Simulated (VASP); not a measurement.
# CO (P1) in VASP: further runs

The runs below take CO through single point, with PBEsol.

Everything below comes from runs of VASP 6.6.1. Logs are shortened: lines on timing, memory, paths and dates and some standing lists are left out, and cuts for length are marked.

## (1) The cell of the first run

The typed cell holds 16 atoms: a = 5.953 Å, b = 5.953 Å, c = 12.090 Å, α = 97.07°, β = 82.93°, γ = 90.00°.

## (2) Single point, PBEsol (the part above a cut slid along it)

INCAR reads:

```
PREC = Accurate
ENCUT = 520
EDIFF = 1E-7
ISMEAR = 0
SIGMA = 0.05
LREAL = Auto
LASPH = True
NELM = 80
ALGO = Normal
ISIF = 2
LWAVE = False
LCHARG = False
GGA = PS
NBANDS = 54
```

KPOINTS reads:

```
Automatic mesh
0
Gamma
  4 4 2
```

POSCAR reads:

```
CO
1.0
    0.0000000000     -5.9526445718      0.0000000000
    0.0000000000      0.0000000000     -5.9526445718
   11.9052891436     -1.4881611429      1.4881611429
C O
8 8
Direct
    0.0085202326      0.0621824032      0.1073243410
   -0.1164797674      0.1871824032      0.6073243410
    0.7414797674      0.7585202326      0.8926756590
    0.8664797674      0.6335202326      0.3926756590
    0.2503175968      1.1789797674      0.8573243410
    0.3753175968      1.0539797674      0.3573243410
    0.3746824032      0.6253175968      0.6426756590
    0.4996824032      0.5003175968      0.1426756590
    0.7599242542      1.0910521976      0.6622558870
    0.8849242542      0.9660521976      0.1622558870
   -0.1349242542      0.6349242542      0.8377441130
   -0.0099242541      0.5099242542      0.3377441130
    0.3464478024      0.3025757458      0.9122558870
    0.4714478024      0.1775757459      0.4122558870
    0.4035521976      0.5964478024      0.0877441130
    0.2785521976      0.7214478024      0.5877441130
```

Potentials or basis: VASP PAW PBE potentials, release 64 (C, O).

Launch:

```sh
cat potpaw_PBE.64/C/POTCAR potpaw_PBE.64/O/POTCAR > POTCAR
mpirun -np 1 vasp_std > vasp.out
```

OUTCAR:

```text
PREC = Accurate
   ENCUT = 520
   EDIFF = 1E-7
   ISMEAR = 0
   LREAL = Auto
   LASPH = True
   NELM = 80
   ISIF = 2
   GGA = PS

 ion  position               nearest neighbor table
   1  0.009  0.062  0.107-  10 1.13
   2  0.884  0.187  0.607-   9 1.13
   3  0.741  0.759  0.893-  11 1.13
   4  0.866  0.634  0.393-  12 1.13
   5  0.250  0.179  0.857-  13 1.13
   6  0.375  0.054  0.357-  14 1.13
[... 8 lines left out ...]
  15  0.404  0.596  0.088-   8 1.13
  16  0.279  0.721  0.588-   7 1.13

  LATTYP: Found a base centered monoclinic cell.
 ALAT       =     8.4183106854
 B/A-ratio  =     1.0000000000
 C/A-ratio  =     1.4361406616
 COS(beta)  =    -0.1740776560

  Lattice vectors:

 A1 = (   0.0000000000,   0.0000000000,  -5.9526445718)
 A2 = (   0.0000000000,   5.9526445718,   0.0000000000)
 A3 = (  11.9052891436,  -1.4881611429,   1.4881611429)

Analysis of symmetry for initial positions (statically):
=====================================================================
 Subroutine PRICEL returns:
 Original cell was already a primitive cell.

 Routine SETGRP: Setting up the symmetry group for a
 base centered monoclinic supercell.

 Subroutine GETGRP returns: Found  1 space group operations
 (whereof  1 operations were pure point group operations)
 out of a pool of  4 trial point group operations.

The static configuration has the point symmetry C_1 .

Analysis of symmetry for dynamics (positions and initial velocities):
=====================================================================
 Subroutine PRICEL returns:
 Original cell was already a primitive cell.

 Routine SETGRP: Setting up the symmetry group for a
 base centered monoclinic supercell.

 Subroutine GETGRP returns: Found  1 space group operations
 (whereof  1 operations were pure point group operations)
 out of a pool of  4 trial point group operations.

The dynamic configuration has the point symmetry C_1 .

 Subroutine INISYM returns: Found  1 space group operations
 (whereof  1 operations are pure point group operations),
 and found     1 'primitive' translations

----------------------------------------------------------------------------------------

                                     Primitive cell

  volume of cell :     421.8517

  direct lattice vectors                    reciprocal lattice vectors
     0.000000000 -5.952644572  0.000000000    -0.020999070 -0.167992560  0.000000000
     0.000000000  0.000000000 -5.952644572     0.020999070  0.000000000 -0.167992560
    11.905289144 -1.488161143  1.488161143     0.083996280  0.000000000  0.000000000

  length of vectors
     5.952644572  5.952644572 12.089878278     0.169299915  0.169299915  0.083996280

  position of ions in fractional coordinates (direct lattice)
     0.008520233  0.062182403  0.107324341
     0.883520233  0.187182403  0.607324341
     0.741479767  0.758520233  0.892675659
     0.866479767  0.633520233  0.392675659
     0.250317597  0.178979767  0.857324341
     0.375317597  0.053979767  0.357324341
[... 8 lines left out ...]
     0.403552198  0.596447802  0.087744113
     0.278552198  0.721447802  0.587744113

  ion indices of the primitive-cell ions
   primitive index   ion index
                 1           1
                 2           2
                 3           3
                 4           4
                 5           5
                 6           6
[... 8 lines left out ...]
                15          15
                16          16

----------------------------------------------------------------------------------------

 KPOINTS: Automatic mesh

Automatic generation of k-mesh.
 Grid dimensions read from file:
 generate k-points for:    4    4    2

 Generating k-lattice:

  Cartesian coordinates                     Fractional coordinates (reciprocal lattice)
    -0.005249767 -0.041998140  0.000000000     0.250000000  0.000000000 -0.000000000
     0.005249767  0.000000000 -0.041998140     0.000000000  0.250000000  0.000000000
     0.041998140  0.000000000  0.000000000     0.000000000  0.000000000  0.500000000

  Length of vectors
     0.042324979  0.042324979  0.041998140

  Shift w.r.t. Gamma in fractional coordinates (k-lattice)
     0.000000000  0.000000000  0.000000000

 Subroutine IBZKPT returns following result:
 ===========================================

 Found     20 irreducible k-points:

 Following reciprocal coordinates:
            Coordinates               Weight
  0.000000  0.000000  0.000000      1.000000
  0.250000  0.000000  0.000000      2.000000
  0.000000  0.250000 -0.000000      2.000000
  0.500000  0.000000  0.000000      1.000000
  0.000000  0.500000 -0.000000      1.000000
  0.250000  0.250000  0.000000      2.000000
[... 12 lines left out ...]
 -0.250000  0.250000  0.500000      2.000000
  0.500000  0.500000  0.500000      1.000000
   k-points           NKPTS =     20   k-points in BZ     NKDIM =     20   number of bands    NBANDS=     54
   number of dos      NEDOS =    301   number of ions     NIONS =     16
   total plane-waves  NPLWV = 207360
   dimension x,y,z NGX =    48 NGY =   48 NGZ =   90
   dimension x,y,z NGXF=    96 NGYF=   96 NGZF=  180
   ions per type =               8   8
   NGX,Y,Z   is equivalent  to a cutoff of  13.41, 13.41, 12.38 a.u.
   NGXF,Y,Z  is equivalent  to a cutoff of  26.81, 26.81, 24.75 a.u.
 SYSTEM =  unknown system
   PREC   = accura    normal or accurate (medium, high low for compatibility)
   ISTART =      0    job   : 0-new  1-cont  2-samecut
   ICHARG =      2    charge: 1-file 2-atom 10-const
   ISPIN  =      1    spin polarized calculation?
   LNONCOLLINEAR =      F non collinear calculations
   LSORBIT =      F    spin-orbit coupling
   LASPH  =      T    aspherical Exc in radial PAW
   ENCUT  =  520.0 eV  38.22 Ry    6.18 a.u.  11.07 11.07 22.48*2*pi/ulx,y,z
   NELM   =     80;   NELMIN=  2; NELMDL= -5     # of ELM steps
   EDIFF  = 0.1E-06   stopping-criterion for ELM
   LREAL  =      T    real-space projection
   EDIFFG = 0.1E-05   stopping-criterion for IOM
   NSW    =      0    number of steps for IOM
   IBRION =     -1    ionic relax: 0-MD 1-quasi-New 2-CG
   NFREE  =      0    steps in history (QN), initial steepest desc. (CG)
   ISIF   =      2    stress and relaxation
   ISYM   =      2    0-nonsym 1-usesym 2-fastsym
   POTIM  = 0.5000    time-step for ionic-motion
   TEBEG  =    0.0;   TEEND  =   0.0 temperature during run
   PSTRESS=    0.0 pullay stress
   NELECT =      80.0000    total number of electrons
   NUPDOWN=      -1.0000    fix difference up-down
   EMIN   =  10.00;   EMAX   =-10.00  energy-range for DOS
   EFERMI =   0.00;   METHOD = LEGACY
   ISMEAR =     0;   SIGMA  =   0.05  broadening in eV -4-tet -1-fermi 0-gaus
   EFERMI_NEDOS =   21; number of points for ismear=-14 and -15
   IALGO  =     38    algorithm
   IMIX   =      4    mixing-type and parameters
     AMIX     =   0.40;   BMIX     =  1.00
     AMIX_MAG =   1.60;   BMIX_MAG =  1.00
  volume/ion in A,a.u.               =      26.37       177.92
  Fermi-wavevector in a.u.,A,eV,Ry     =   0.940556  1.777394 12.036346  0.884646
  Thomas-Fermi vector in A             =   2.067980
   LORBIT       =      0    0 simple, 1 ext, 2 COOP (PROOUT), +10 PAW based schemes
   GGA     = PS    functional components
   LHFCALC =     F    Hartree Fock is set to
   AEXX    =    0.0000 exact exchange contribution
   IVDW    =     0    specifies the selected vdW correction
   LEPSILON=     F    determine dielectric tensor
   LRPA    =     F    only Hartree local field effects (RPA)
 non-spin polarized calculation
 Gauss-broadening in eV      SIGMA  =   0.05
  energy-cutoff  :      520.00
  volume of cell :      421.85
 maximum number of plane-waves:     11375
 NGX is ok and might be reduce to    48

 number of electron      79.9999980 magnetization

 Free energy of the ion-electron system (eV)
  ---------------------------------------------------
  ext. energy  EPLUGINS =         0.00000000
  ---------------------------------------------------
  free energy    TOTEN  =      -121.37224578 eV

  energy without entropy =     -121.37224578  energy(sigma->0) =     -121.37224578

 E-fermi :  -5.4296     XC(G=0):  -5.8724

 val. band max:       -5.6893971738   @ k =   0.5000   0.0000   0.0000
 cond. band min:       0.3219207735   @ k =   0.5000   0.0000   0.0000
 fundamental gap:      6.0113179473
 Fermi energy:        -5.4295871538

 k-point     1 :       0.0000    0.0000    0.0000
  band No.  band energies     occupation
      1     -26.3846      2.00000
      2     -26.3736      2.00000
      3     -26.3394      2.00000
      4     -26.3260      2.00000
      5     -26.3177      2.00000
      6     -26.3132      2.00000
[... 44 lines left out ...]
     51       1.1876      0.00000
     52       1.2498      0.00000

 k-point     2 :       0.2500    0.0000    0.0000
  band No.  band energies     occupation
      1     -26.3837      2.00000
      2     -26.3734      2.00000
      3     -26.3369      2.00000
      4     -26.3260      2.00000
      5     -26.3197      2.00000
      6     -26.3139      2.00000
[... 44 lines left out ...]
     51       1.1478      0.00000
     52       1.2402      0.00000

 k-point     3 :       0.0000    0.2500   -0.0000
  band No.  band energies     occupation
      1     -26.3836      2.00000
      2     -26.3731      2.00000
      3     -26.3377      2.00000
      4     -26.3272      2.00000
      5     -26.3186      2.00000
      6     -26.3140      2.00000
[... 44 lines left out ...]
     51       1.2049      0.00000
     52       1.2356      0.00000
[... 826 lines left out ...]
 k-point    19 :      -0.2500    0.2500    0.5000
  band No.  band energies     occupation
      1     -26.3831      2.00000
      2     -26.3729      2.00000
      3     -26.3357      2.00000
      4     -26.3261      2.00000
      5     -26.3209      2.00000
      6     -26.3150      2.00000
[... 44 lines left out ...]
     51       1.1268      0.00000
     52       1.2511      0.00000

 k-point    20 :       0.5000    0.5000    0.5000
  band No.  band energies     occupation
      1     -26.3819      2.00000
      2     -26.3722      2.00000
      3     -26.3318      2.00000
      4     -26.3266      2.00000
      5     -26.3206      2.00000
      6     -26.3196      2.00000
[... 44 lines left out ...]
     51       1.1906      0.00000
     52       1.2297      0.00000
 [bands above 52 left out]

------------------------ aborting loop because EDIFF is reached ----------------------------------------

  FORCE on cell =-STRESS in cart. coord.  units (eV):
  Direction    XX          YY          ZZ          XY          YZ          ZX
  --------------------------------------------------------------------------------------
  -------------------------------------------------------------------------------------
  Total        3.6810395      3.0063420      3.2029539      0.0257025      0.2139002     -0.2489126
  in kB       13.9804517     11.4179757     12.1647004      0.0976170      0.8123852     -0.9453610
  external PRESSURE =      12.5210426 kB  Pullay stress =       0.0000000 kB

 VOLUME and BASIS-vectors are now :
 -----------------------------------------------------------------------------
  energy-cutoff  :      520.00
  volume of cell :      421.85
      direct lattice vectors                 reciprocal lattice vectors
     0.000000000 -5.952644572  0.000000000    -0.020999070 -0.167992560  0.000000000
     0.000000000  0.000000000 -5.952644572     0.020999070  0.000000000 -0.167992560
    11.905289144 -1.488161143  1.488161143     0.083996280  0.000000000  0.000000000

 POSITION                                       TOTAL-FORCE (eV/Angst)
 -----------------------------------------------------------------------------------
      1.27773     -0.21043     -0.21043        -0.555423     -0.562167     -0.590887
      7.23037     -6.16308     -0.21043        -0.603945     -0.595409     -0.603661
     10.62756     -5.74221     -3.18676         0.556704      0.589845     -0.668933
      4.67492     -5.74221     -3.18676         0.601902      0.599375     -0.597656
     10.20669     -2.76589      0.21043        -0.581558      0.591025      0.587496
      4.25405     -2.76589      0.21043        -0.591163      0.598263      0.592966
[... 8 lines left out ...]
      1.04462     -2.53278     -3.41986        -0.318984      0.522523     -0.663033
      6.99726     -2.53278     -3.41986        -0.599501      0.601523     -0.597766
 -----------------------------------------------------------------------------------
    total drift:                               -0.024240      0.005384     -0.043765

  FREE ENERGIE OF THE ION-ELECTRON SYSTEM (eV)
  ---------------------------------------------------
  free  energy   TOTEN  =      -121.3722457807 eV

  energy  without entropy=     -121.3722457807  energy(sigma->0) =     -121.37224578
```

Wall time 19 min (1 thread of Intel Xeon 8259CL, shared host); peak memory 0.63 GiB.

What came out:

```yaml
Free_energy: -121.3722 eV
Pressure: 1.3 GPa
Largest_force: 1.087 eV/Å
Band_gap_on_the_k_mesh: 6.01 eV
```

Forces on the atoms (eV/Å):
```
C   -0.555 -0.562 -0.591
C   -0.604 -0.595 -0.604
C    0.557  0.590 -0.669
C    0.602  0.599 -0.598
C   -0.582  0.591  0.587
C   -0.591  0.598  0.593
C    0.594 -0.598  0.598
C    0.600 -0.558  0.540
O    0.600  0.597  0.597
O    0.618  0.591  0.609
O   -0.620 -0.614  0.648
O   -0.601 -0.600  0.604
O    0.301 -0.560 -0.462
O    0.600 -0.603 -0.593
O   -0.319  0.523 -0.663
O   -0.600  0.602 -0.598
```

Stress tensor (GPa, compression positive):
```
 1.40  0.01 -0.09
 0.01  1.14  0.08
-0.09  0.08  1.22
```

Levels at points of the mesh, in eV from the valence-band top:
| k point | band 38 | band 39 | band 40 | band 41 | band 42 | band 43 |
| --- | --- | --- | --- | --- | --- | --- |
| (0.00, 0.00, 0.00) | -0.10 | -0.09 | -0.01 | 6.08 | 6.17 | 6.18 |
| (0.50, 0.00, 0.00) | -0.19 | -0.08 | 0.00 | 6.01 | 6.17 | 6.28 |
| (0.00, 0.50, 0.00) | -0.21 | -0.06 | -0.02 | 6.05 | 6.17 | 6.20 |
| (0.50, 0.50, 0.00) | -0.28 | -0.22 | -0.03 | 6.13 | 6.32 | 6.41 |
| (0.00, 0.00, 0.50) | -0.10 | -0.08 | -0.01 | 6.02 | 6.10 | 6.26 |
| (0.50, 0.00, 0.50) | -0.15 | -0.10 | -0.02 | 6.04 | 6.16 | 6.21 |
| (0.00, 0.50, 0.50) | -0.14 | -0.09 | -0.05 | 6.08 | 6.14 | 6.20 |
| (0.50, 0.50, 0.50) | -0.26 | -0.24 | -0.03 | 6.17 | 6.30 | 6.36 |

Caveat: the cell differs from its parent crystal (the part above a cut slid along it); this functional lacks dispersion, which holds the molecules together, so the pressure and a relaxed volume are unreliable; the PAW data sets were made with another functional, which shifts forces and pressure a little. A k mesh can miss the band edges.

## (3) Single point, PBEsol (the part above a cut slid along it)

INCAR reads:

```
SYSTEM = CO
ALGO = Normal ; EDIFF = 1E-6
ENCUT = 520 ; GGA = PS
ISIF = 2 ; ISMEAR = 0
LASPH = .TRUE. ; LCHARG = .FALSE.
LREAL = Auto ; LWAVE = .FALSE.
NBANDS = 54 ; NELM = 60
PREC = Accurate ; SIGMA = 0.05
```

KPOINTS reads:

```
k-points
0
G
  4 4 2
  0 0 0
```

POSCAR reads:

```
CO
1.0
    0.0000000000     -5.9526445718      0.0000000000
    0.0000000000      0.0000000000     -5.9526445718
   11.9052891436     -2.4804669931      2.4804669931
C O
8 8
Direct
   -0.0093707350      0.0800733708      0.1073243410
   -0.2177207350      0.2884233708      0.6073243410
    0.5926707350      0.9073292650      0.8926756590
    0.8010207350      0.6989792650      0.3926756590
    0.1074016292      1.3218957350      0.8573243410
    0.3157516292      1.1135457350      0.3573243410
    0.2675483708      0.7324516292      0.6426756590
    0.4758983708      0.5241016292      0.1426756590
    0.6495261978      1.2014502540      0.6622558870
    0.8578761978      0.9931002540      0.1622558870
   -0.2745761978      0.7745761978      0.8377441130
   -0.0662261978      0.5662261978      0.3377441130
    0.1943747460      0.4546488022      0.9122558870
    0.4027247460      0.2462988022      0.4122558870
    0.3889252540      0.6110747460      0.0877441130
    0.1805752540      0.8194247460      0.5877441130
```

Potentials or basis: VASP PAW PBE potentials, release 64 (C, O).

Launch:

```sh
cat potpaw_PBE.64/C/POTCAR potpaw_PBE.64/O/POTCAR > POTCAR
mpirun -np 1 vasp_std > vasp.out
```

Wall time 18 min (1 thread of Intel Xeon 8259CL, shared host); peak memory 0.63 GiB.

Results (log left out):

```
Free energy            : -121.4081 eV
Pressure               : 1.2 GPa
Largest force          : 1.093 eV/Å
Band gap on the k mesh : 6.09 eV
```

Forces on the atoms (eV/Å):
```
C   -0.607 -0.606 -0.638
C   -0.603 -0.598 -0.599
C    0.611  0.616 -0.664
C    0.606  0.598 -0.599
C   -0.582  0.584  0.607
C   -0.602  0.600  0.600
C    0.605 -0.600  0.599
C    0.597 -0.585  0.606
O    0.597  0.597  0.598
O    0.616  0.610  0.642
O   -0.624 -0.619  0.644
O   -0.601 -0.597  0.598
O    0.400 -0.459 -0.573
O    0.597 -0.599 -0.599
O   -0.410  0.458 -0.624
O   -0.600  0.600 -0.599
```

Stress tensor (GPa, compression positive):
```
 1.25 -0.08 -0.01
-0.08  1.18  0.03
-0.01  0.03  1.14
```

Levels at points of the mesh, in eV from the valence-band top:
```tsv
k point	band 38	band 39	band 40	band 41	band 42	band 43
(0.00, 0.00, 0.00)	-0.07	-0.05	-0.04	6.15	6.18	6.21
(0.50, 0.00, 0.00)	-0.17	-0.09	0.00	6.09	6.20	6.30
(0.00, 0.50, 0.00)	-0.16	-0.05	-0.03	6.13	6.21	6.24
(0.50, 0.50, 0.00)	-0.25	-0.20	-0.11	6.25	6.34	6.42
(0.00, 0.00, 0.50)	-0.06	-0.05	-0.04	6.11	6.14	6.27
(0.50, 0.00, 0.50)	-0.12	-0.09	-0.02	6.12	6.19	6.22
(0.00, 0.50, 0.50)	-0.13	-0.08	-0.05	6.14	6.21	6.23
(0.50, 0.50, 0.50)	-0.23	-0.21	-0.12	6.29	6.35	6.36
```

Caveat: the cell differs from its parent crystal (the part above a cut slid along it); this functional lacks dispersion, which holds the molecules together, so the pressure and a relaxed volume are unreliable; the PAW data sets were made with another functional, which shifts forces and pressure a little. A k mesh can miss the band edges.

(Continued in part 2 of 2.)
